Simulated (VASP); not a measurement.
## Ag: single point with PBEsol

The system is Ag.

```
Ag
1.0
     2.68479    0.00000    0.00000
     0.00000    2.68479    0.00000
     0.00000    0.00000    2.68479
Ag
1
Direct
  0.00000 0.00000 0.00000
```

This isn't the form of Ag at room conditions, which is fcc.

```json
{"Program": "VASP 6.6.1", "Task": "single point", "Functional": "PBEsol", "Potentials or basis": "VASP PAW PBE potentials, release 64 (Ag)", "Cutoff": "500 eV", "k mesh": "15 × 15 × 15", "Occupations": "fermi-dirac, width 0.05 eV", "Spin": "no spin polarisation"}
```

The pressure is -0.2 GPa and the band gap on the k mesh is zero (an odd number of electrons rules out a gap without spin polarisation).

Levels at points of the mesh, in eV from the Fermi level:
```
           k point  band 2  band 3  band 4  band 5  band 6  band 7  band 8  band 9  band 10  band 11
(0.00, 0.00, 0.00)   -5.98   -5.98   -2.67   -2.67   -2.67   14.45   14.45   14.45    19.86    19.86
```

It took 12 s on 1 thread of Intel(R) Xeon(R) Processor (Emerald Rapids), on a shared host, peak memory 0.14 GiB.

Caveat: the PAW data sets were made with another functional, which shifts forces and pressure a little.
